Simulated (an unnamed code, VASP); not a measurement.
# Two plane-wave programs on CoO

Contents of INCAR:

```
PREC     = Accurate       # precision mode
ENCUT    = 700            # plane-wave cutoff, eV
EDIFF    = 1E-7           # SCF threshold, eV
ISMEAR   = 0              # smearing method
SIGMA    = 0.02           # smearing width, eV
LREAL    = F              # projectors in reciprocal space
LASPH    = T              # aspherical terms in the spheres
NELM     = 200            # most SCF steps
ALGO     = Normal         # electronic algorithm
ISIF     = 3              # what is computed and relaxed
LWAVE    = F              # write WAVECAR
LCHARG   = F              # write CHGCAR
ISPIN    = 2              # spin polarisation
MAGMOM   = 3 0            # initial moments
LORBIT   = 11             # projections on sites
LMAXMIX  = 4              # l up to which the mixer works
LDAU     = T              # DFT+U
LDAUTYPE = 2            
LDAUL    = 2 -1           # shell
LDAUU    = 3.32 0         # U, eV
LDAUJ    = 0 0          
LDAUPRINT= 1            
GGA      = PE             # functional
IBRION   = 2              # ionic algorithm
NSW      = 80             # ionic steps
EDIFFG   = -0.01          # ionic threshold
GGA_COMPAT= F            
NELMIN   = 4
```

File KPOINTS:

```
Automatic mesh
0
Gamma
  10 10 10
```

The input POSCAR:

```
CoO
1.0
    2.6612513074      0.0000000000      0.0000000000
    0.0000000000      2.6612513074      0.0000000000
    0.0000000000      0.0000000000      2.6612513074
Co O
1 1
Direct
    0.0000000000      0.0000000000      0.0000000000
    0.5000000000      0.5000000000      0.5000000000
```

Input for the unnamed code:

```yaml
crystal:
  lattice:
    - [2.6612513074, 0.0, 0.0]
    - [0.0, 2.6612513074, 0.0]
    - [0.0, 0.0, 2.6612513074]
  atoms:
    - { symbol: Co, position: [0.0, 0.0, 0.0], spin: 3.0 }
    - { symbol: O, position: [0.5, 0.5, 0.5] }
basis:
  ecutwfc: 420
kpoints:
  mp_grid: { grid: [10, 10, 10] }
hamiltonian:
  xc: pbe
  hubbard: { sites: [{ species: Co, l: d, u_eff: 3.32 }] }
scf:
  occupations: { method: gaussian, width: 0.02 }
output:
  forces: true
  stress: true
  eigenvalues: true
  populations: true
magnetization:
  spin_polarized: true
relax:
  adjacent_minimum: "off"
  f_tol: 0.01
  max_steps: 60
  cell: { stress_tol: 0.05 }
```

Alike in both runs: task relaxation of cell and atoms; functional PBE; k mesh 10 × 10 × 10; occupations gaussian, width 0.02 eV; collinear spin; Hubbard terms Co d U = 3.32 eV.

|  | VASP | unnamed code |
| --- | --- | --- |
| version | VASP 6.6.1 | unnamed code |
| potentials or method | VASP PAW PBE potentials, release 64 (Co_sv, O) | scalar-relativistic, plane waves, PAW |
| plane-wave cutoff (eV) | 700 | 420 |
| valence electrons in the cell | 23 | 23 |

VASP gave:

| Property | Result |
| --- | --- |
| gap on the k mesh at the Fermi level, each at its own relaxed structure (eV) | 1.03 |
| net moment per atom (μB) | 1.50 |
| size of the moment on the site where the two differ most (μB) | 0.27 |
| relaxed volume (Å³/atom) | 9.29 |
| relaxed length of the cell vector where the two differ most in proportion (Å) | 2.648 |

Problem. Estimate the unnamed code's values.

Solution. gap on the k mesh at the Fermi level, each at its own relaxed structure (eV): 0.87; net moment per atom (μB): 1.50; size of the moment on the site where the two differ most (μB): 0.29; relaxed volume (Å³/atom): 9.42; relaxed length of the cell vector where the two differ most in proportion (Å): 2.661.

Site moments also hang on the region over which each program counts them. The programs project onto different local orbitals, so the same U acts differently, and such runs can settle in different states.

Time and hardware:

|  | unnamed code | VASP |
| --- | --- | --- |
| wall time | 4.6 s | not given |
| run on | 1 thread | 1 core |
| processor | AMD EPYC 9R45 (Zen 5) | AMD EPYC 7R13 (Zen 3) |
| launch command | `dft run input.yaml --threads 1 --pin off --max-ram 2560MiB --backend cpu --events-out ev --progress --plain --runs-dir out` | `mpirun -np 1 vasp_std > vasp.out` |

Each run was timed once on a shared host, so it is rough. The unnamed code's time covers its whole relaxation, of 2 steps. The unnamed code was a development build. These times show the scale of the cost.
